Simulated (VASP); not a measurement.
# MgRh (R3m) in VASP: further runs, part 2 of 3

VASP 6.6.1.

## Step 3: Single point, LDA (shortest bond scaled by 0.76)

Contents of INCAR:

```
PREC = Accurate ; ENCUT = 520
EDIFF = 1E-6 ; ISMEAR = -1
SIGMA = 0.05 ; LREAL = F
LASPH = T ; NELM = 100
ALGO = Normal ; ISIF = 2
LWAVE = F ; LCHARG = F
GGA = CA ; NBANDS = 16
```

Contents of KPOINTS:

```
regular mesh
0
Gamma
  10 10 10
```

Contents of POSCAR:

```
MgRh
1.0
    3.0992000000      0.0000000000      0.0000000000
    0.0000000000      3.0992000000      0.0000000000
    0.0000000000      0.0000000000      3.0992000000
Mg Rh
1 1
Direct
   -0.0600000000     -0.0600000000     -0.0600000000
    0.5600000000      0.5600000000      0.5600000000
```

Potentials or basis: VASP PAW LDA potentials, release 64 (Mg, Rh_pv).

Command:

```
$ cat potpaw_LDA.64/Mg/POTCAR potpaw_LDA.64/Rh_pv/POTCAR > POTCAR
$ mpirun -np 1 vasp_std > vasp.out
```

OUTCAR:

```text
PREC = Accurate
   ENCUT = 520
   EDIFF = 1E-6
   ISMEAR = -1
   LREAL = F
   LASPH = T
   NELM = 100
   ISIF = 2
   GGA = CA

 ion  position               nearest neighbor table
   1  0.940  0.940  0.940-   2 2.04   2 2.54   2 2.54   2 2.54   2 2.96   2 2.96   2 2.96   2 3.33

   2  0.560  0.560  0.560-   1 2.04   1 2.54   1 2.54   1 2.54   1 2.96   1 2.96   1 2.96   1 3.33

  LATTYP: Found a simple cubic cell.
 ALAT       =     3.0992000000

  Lattice vectors:

 A1 = (   3.0992000000,   0.0000000000,   0.0000000000)
 A2 = (   0.0000000000,   3.0992000000,   0.0000000000)
 A3 = (   0.0000000000,   0.0000000000,   3.0992000000)

Analysis of symmetry for initial positions (statically):
=====================================================================
 Subroutine PRICEL returns:
 Original cell was already a primitive cell.

 Routine SETGRP: Setting up the symmetry group for a
 simple cubic supercell.

 Subroutine GETGRP returns: Found  6 space group operations
 (whereof  6 operations were pure point group operations)
 out of a pool of 48 trial point group operations.

The static configuration has the point symmetry C_3v.

Analysis of symmetry for dynamics (positions and initial velocities):
=====================================================================
 Subroutine PRICEL returns:
 Original cell was already a primitive cell.

 Routine SETGRP: Setting up the symmetry group for a
 simple cubic supercell.

 Subroutine GETGRP returns: Found  6 space group operations
 (whereof  6 operations were pure point group operations)
 out of a pool of 48 trial point group operations.

The dynamic configuration has the point symmetry C_3v.

 Subroutine INISYM returns: Found  6 space group operations
 (whereof  6 operations are pure point group operations),
 and found     1 'primitive' translations

----------------------------------------------------------------------------------------

                                     Primitive cell

  volume of cell :      29.7679

  direct lattice vectors                    reciprocal lattice vectors
     3.099200000  0.000000000  0.000000000     0.322663913  0.000000000  0.000000000
     0.000000000  3.099200000  0.000000000     0.000000000  0.322663913  0.000000000
     0.000000000  0.000000000  3.099200000     0.000000000  0.000000000  0.322663913

  length of vectors
     3.099200000  3.099200000  3.099200000     0.322663913  0.322663913  0.322663913

  position of ions in fractional coordinates (direct lattice)
     0.940000000  0.940000000  0.940000000
     0.560000000  0.560000000  0.560000000

  ion indices of the primitive-cell ions
   primitive index   ion index
                 1           1
                 2           2

----------------------------------------------------------------------------------------

 KPOINTS: regular mesh

Automatic generation of k-mesh.
 Grid dimensions read from file:
 generate k-points for:   10   10   10

 Generating k-lattice:

  Cartesian coordinates                     Fractional coordinates (reciprocal lattice)
     0.032266391  0.000000000  0.000000000     0.100000000  0.000000000  0.000000000
     0.000000000  0.032266391  0.000000000     0.000000000  0.100000000  0.000000000
     0.000000000  0.000000000  0.032266391     0.000000000  0.000000000  0.100000000

  Length of vectors
     0.032266391  0.032266391  0.032266391

  Shift w.r.t. Gamma in fractional coordinates (k-lattice)
     0.000000000  0.000000000  0.000000000

 Subroutine IBZKPT returns following result:
 ===========================================

 Found    116 irreducible k-points:

 Following reciprocal coordinates:
            Coordinates               Weight
  0.000000  0.000000  0.000000      1.000000
  0.100000  0.000000  0.000000      6.000000
  0.200000  0.000000  0.000000      6.000000
  0.300000  0.000000  0.000000      6.000000
  0.400000  0.000000  0.000000      6.000000
  0.500000  0.000000  0.000000      3.000000
[... 16 lines left out ...]
  0.300000  0.300000  0.000000      6.000000
 -0.300000  0.300000  0.000000      6.000000
 [... further k-points ...]
   k-points           NKPTS =    116   k-points in BZ     NKDIM =    116   number of bands    NBANDS=     16
   number of dos      NEDOS =    301   number of ions     NIONS =      2
   total plane-waves  NPLWV =  13824
   dimension x,y,z NGX =    24 NGY =   24 NGZ =   24
   dimension x,y,z NGXF=    48 NGYF=   48 NGZF=   48
   ions per type =               1   1
   NGX,Y,Z   is equivalent  to a cutoff of  12.87, 12.87, 12.87 a.u.
   NGXF,Y,Z  is equivalent  to a cutoff of  25.75, 25.75, 25.75 a.u.
 SYSTEM =  unknown system
   PREC   = accura    normal or accurate (medium, high low for compatibility)
   ISTART =      0    job   : 0-new  1-cont  2-samecut
   ICHARG =      2    charge: 1-file 2-atom 10-const
   ISPIN  =      1    spin polarized calculation?
   LNONCOLLINEAR =      F non collinear calculations
   LSORBIT =      F    spin-orbit coupling
   LASPH  =      T    aspherical Exc in radial PAW
   ENCUT  =  520.0 eV  38.22 Ry    6.18 a.u.   5.76  5.76  5.76*2*pi/ulx,y,z
   NELM   =    100;   NELMIN=  2; NELMDL= -5     # of ELM steps
   EDIFF  = 0.1E-05   stopping-criterion for ELM
   LREAL  =      F    real-space projection
   EDIFFG = 0.1E-04   stopping-criterion for IOM
   NSW    =      0    number of steps for IOM
   IBRION =     -1    ionic relax: 0-MD 1-quasi-New 2-CG
   NFREE  =      0    steps in history (QN), initial steepest desc. (CG)
   ISIF   =      2    stress and relaxation
   ISYM   =      2    0-nonsym 1-usesym 2-fastsym
   POTIM  = 0.5000    time-step for ionic-motion
   TEBEG  =    0.0;   TEEND  =   0.0 temperature during run
   PSTRESS=    0.0 pullay stress
   NELECT =      17.0000    total number of electrons
   NUPDOWN=      -1.0000    fix difference up-down
   EMIN   =  10.00;   EMAX   =-10.00  energy-range for DOS
   EFERMI =   0.00;   METHOD = LEGACY
   ISMEAR =    -1;   SIGMA  =   0.05  broadening in eV -4-tet -1-fermi 0-gaus
   EFERMI_NEDOS =   21; number of points for ismear=-14 and -15
   IALGO  =     38    algorithm
   IMIX   =      4    mixing-type and parameters
     AMIX     =   0.40;   BMIX     =  1.00
     AMIX_MAG =   1.60;   BMIX_MAG =  1.00
  volume/ion in A,a.u.               =      14.88       100.44
  Fermi-wavevector in a.u.,A,eV,Ry     =   1.358235  2.566692 25.100054  1.844802
  Thomas-Fermi vector in A             =   2.485085
   LORBIT       =      0    0 simple, 1 ext, 2 COOP (PROOUT), +10 PAW based schemes
   GGA     = CA    functional components
   LHFCALC =     F    Hartree Fock is set to
   AEXX    =    0.0000 exact exchange contribution
   IVDW    =     0    specifies the selected vdW correction
   LEPSILON=     F    determine dielectric tensor
   LRPA    =     F    only Hartree local field effects (RPA)
 non-spin polarized calculation
  energy-cutoff  :      520.00
  volume of cell :       29.77
 maximum number of plane-waves:       840
   NGX = 11   NGY = 11   NGZ = 11

 number of electron      17.0000007 magnetization

 Free energy of the ion-electron system (eV)
  ---------------------------------------------------
  ext. energy  EPLUGINS =         0.00000000
  ---------------------------------------------------
  free energy    TOTEN  =        -9.88001706 eV

  energy without entropy =       -9.86968137  energy(sigma->0) =       -9.87484921

 E-fermi :   6.4127     XC(G=0): -11.8818

 val. band max:        6.4104398829   @ k =  -0.4000   0.4000   0.4000
 cond. band min:       6.4149026874   @ k =   0.5000   0.4000   0.4000
 fundamental gap:      0.0044628045
 Fermi energy:         6.4126711992

 k-point     1 :       0.0000    0.0000    0.0000
  band No.  band energies     occupation
      1     -38.5790      2.00000
      2     -38.4238      2.00000
      3     -38.4238      2.00000
      4      -0.3623      2.00000
      5       3.3428      2.00000
      6       3.3428      2.00000
[... 8 lines left out ...]
     15      21.2353      0.00000
     16      25.3195      0.00000

 k-point     2 :       0.1000    0.0000    0.0000
  band No.  band energies     occupation
      1     -38.5817      2.00000
      2     -38.4296      2.00000
      3     -38.4231      2.00000
      4      -0.1858      2.00000
      5       3.3771      2.00000
      6       3.4344      2.00000
[... 8 lines left out ...]
     15      21.9814      0.00000
     16      25.0071      0.00000
[... 387 lines left out ...]
      5       3.7662      2.00000
      6       4.7266      2.00000
[... 8 lines left out ...]
     15      22.3023      0.00000
     16      24.2921      0.00000

 k-point    24 :      -0.3000    0.3000    0.0000
  band No.  band energies     occupation
      1     -38.6182      2.00000
      2     -38.4811      2.00000
      3     -38.4307      2.00000
      4       2.2886      2.00000
      5       3.5675      2.00000
      6       4.7534      2.00000
[... 8 lines left out ...]
     15      22.6200      0.00000
     16      23.7117      0.00000

 [... further k-points ...]
[... 5 lines left out ...]
  --------------------------------------------------------------------------------------
  -------------------------------------------------------------------------------------
  Total        2.6795426      2.6795426      2.6795426      3.2466539      3.2466539      3.2466539
  in kB      144.2189874    144.2189874    144.2189874    174.7421878    174.7421878    174.7421878
  external PRESSURE =     144.2189874 kB  Pullay stress =       0.0000000 kB

 VOLUME and BASIS-vectors are now :
 -----------------------------------------------------------------------------
  energy-cutoff  :      520.00
  volume of cell :       29.77
      direct lattice vectors                 reciprocal lattice vectors
     3.099200000  0.000000000  0.000000000     0.322663913  0.000000000  0.000000000
     0.000000000  3.099200000  0.000000000     0.000000000  0.322663913  0.000000000
     0.000000000  0.000000000  3.099200000     0.000000000  0.000000000  0.322663913

 POSITION                                       TOTAL-FORCE (eV/Angst)
 -----------------------------------------------------------------------------------
      2.91325      2.91325      2.91325         3.916211      3.916211      3.916211
      1.73555      1.73555      1.73555        -3.916211     -3.916211     -3.916211
 -----------------------------------------------------------------------------------
    total drift:                               -0.000431     -0.000431     -0.000433

  FREE ENERGIE OF THE ION-ELECTRON SYSTEM (eV)
  ---------------------------------------------------
  free  energy   TOTEN  =        -9.8800170574 eV

  energy  without entropy=       -9.8696813676  energy(sigma->0) =       -9.87484921
```

OSZICAR:

```text
N       E                     dE             d eps       ncg     rms          rms(c)
DAV:   1     0.129479488479E+03    0.12948E+03   -0.98738E+03  3800   0.102E+03
DAV:   2    -0.808934170807E+01   -0.13757E+03   -0.13020E+03  4240   0.302E+02
DAV:   3    -0.100962724020E+02   -0.20069E+01   -0.20039E+01  4424   0.402E+01
DAV:   4    -0.101082744479E+02   -0.12002E-01   -0.12002E-01  4424   0.315E+00
DAV:   5    -0.101084537746E+02   -0.17933E-03   -0.17933E-03  4576   0.394E-01    0.489E+00
DAV:   6    -0.994040667032E+01    0.16805E+00   -0.36407E-01  4096   0.670E+00    0.167E+00
DAV:   7    -0.989830275503E+01    0.42104E-01   -0.60130E-02  4376   0.267E+00    0.142E+00
DAV:   8    -0.988093093602E+01    0.17372E-01   -0.20017E-02  4416   0.132E+00    0.195E-01
DAV:   9    -0.988002243744E+01    0.90850E-03   -0.15063E-03  4272   0.421E-01    0.380E-02
DAV:  10    -0.988002017702E+01    0.22604E-05   -0.77950E-05  4856   0.893E-02    0.168E-02
DAV:  11    -0.988001718486E+01    0.29922E-05   -0.43118E-06  4320   0.335E-02    0.272E-03
DAV:  12    -0.988001705745E+01    0.12741E-06   -0.59503E-07  2256   0.120E-02
   1 F= -.98800171E+01 E0= -.98748492E+01  d E =-.103357E-01
```

stdout:

```text
POSCAR found type information on POSCAR MgRh
 POSCAR found :  2 types and       2 ions
 scaLAPACK will be used
 LDA part: xc-table for (Slater(with rela. corr.)+CA(PZ))
 , standard interpolation
 POSCAR, INCAR and KPOINTS ok, starting setup
 FFT: planning ... GRIDC
 FFT: planning ... GRID_SOFT
 FFT: planning ... GRID
 WAVECAR not read
 entering main loop
```

Run time: 62 s. Hardware: 1 thread of AMD EPYC 7R43 (Zen 3), shared host; peak memory 0.13 GiB.

What came out:

```
Free energy   : -9.8800 eV
Pressure      : 14.4 GPa
Largest force : 6.783 eV/Å
```

Forces in eV/Å, atoms in the order of the input:
```
Mg   3.916  3.916  3.916
Rh  -3.916 -3.916 -3.916
```

Caveat: the cell differs from its parent crystal (shortest bond scaled by 0.76); forces of over 1 eV/Å act on the atoms, so gaps and moduli don't describe the material at rest.

(Continued in part 3 of 3.)
